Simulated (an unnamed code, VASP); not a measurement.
**C4N in VASP and in the unnamed code**

The input INCAR:

```
SYSTEM = C4N
  ALGO = Normal
  EDIFF = 1E-6
  EDIFFG = -0.04
  ENCUT = 600
  GGA = PE
  IBRION = 2
  ISIF = 3
  ISMEAR = 0
  LASPH = .True.
  LCHARG = .False.
  LREAL = .False.
  LWAVE = .False.
  NELM = 80
  NSW = 90
  PREC = Accurate
  SIGMA = 0.1
```

KPOINTS

```
k-points
0
Gamma
  6 6 6
  0 0 0
```

The input POSCAR:

```
C4N
1.0
   -2.4686644100      2.4686644100      2.4686644100
    2.4686644100     -2.4686644100      2.4686644100
    2.4686644100      2.4686644100     -2.4686644100
C N
4 1
Direct
    0.0000000000      0.0000000000      0.5000000000
    0.0000000000      0.5000000000      0.0000000000
    0.5000000000      0.0000000000      0.0000000000
    0.5000000000      0.5000000000      0.5000000000
    0.0000000000      0.0000000000      0.0000000000
```

Input for the unnamed code:

```yaml
crystal:
  lattice:
    - [-2.46866441, 2.46866441, 2.46866441]
    - [2.46866441, -2.46866441, 2.46866441]
    - [2.46866441, 2.46866441, -2.46866441]
  atoms:
    - { symbol: C, position: [0.0, 0.0, 0.5] }
    - { symbol: C, position: [0.0, 0.5, 0.0] }
    - { symbol: C, position: [0.5, 0.0, 0.0] }
    - { symbol: C, position: [0.5, 0.5, 0.5] }
    - { symbol: "N", position: [0.0, 0.0, 0.0] }
basis:
  ecutwfc: 420
kpoints:
  mp_grid: { grid: [6, 6, 6] }
hamiltonian:
  xc: pbe
scf:
  occupations: { method: gaussian, width: 0.1 }
  lower_state_search: "off"
output:
  forces: true
  stress: true
  eigenvalues: true
relax:
  adjacent_minimum: "off"
  f_tol: 0.04
  max_steps: 70
  cell: { stress_tol: 0.4 }
```

Change from the starting cell: species swapped into the MnGa4 type (Im-3m, No. 229).

Alike in both runs: task relaxation of cell and atoms; functional PBE; k mesh 6 × 6 × 6; occupations gaussian, width 0.1 eV; no spin polarisation.

|  | VASP | unnamed code |
| --- | --- | --- |
| version | VASP 6.6.1 | unnamed code |
| potentials or method | VASP PAW PBE potentials, release 64 (C, N), cutoff 600 eV | scalar-relativistic, plane waves, PAW |
| valence electrons in the cell | 21 | 21 |

VASP gave:

```
gap on the k mesh at the Fermi level, each at its own relaxed structure (eV) : none
relaxed volume (Å³/atom)                                                     : 7.38
relaxed cell length with the largest relative difference (Å)                 : 3.633
```

Question: What did the unnamed code give for the same quantities?

Answer: gap on the k mesh at the Fermi level, each at its own relaxed structure (eV): none; relaxed volume (Å³/atom): 7.41; relaxed cell length with the largest relative difference (Å): 3.638.

A gap of «none» marks a metal or a gap that the smearing closes.

Noted on VASP's run: the volume moved by over 15 %.

Cost of the runs:

|  | VASP | unnamed code |
| --- | --- | --- |
| wall time | not given | 5.4 s |
| run on | 1 core | 1 thread |
| processor | AMD EPYC 7R13 | Intel Xeon Platinum 8488C (Sapphire Rapids) |
| launch command | `mpirun -np 1 vasp_std > vasp.out` | `dft run input.yaml --threads 1 --pin off --max-ram 2560MiB --backend cpu --events-out ev --progress --plain --runs-dir out` |

Each time is that of a single run on a shared host, so it is rough. The unnamed code's time covers its whole relaxation, of 8 steps. The unnamed code was a development build. These times show the scale of the cost.
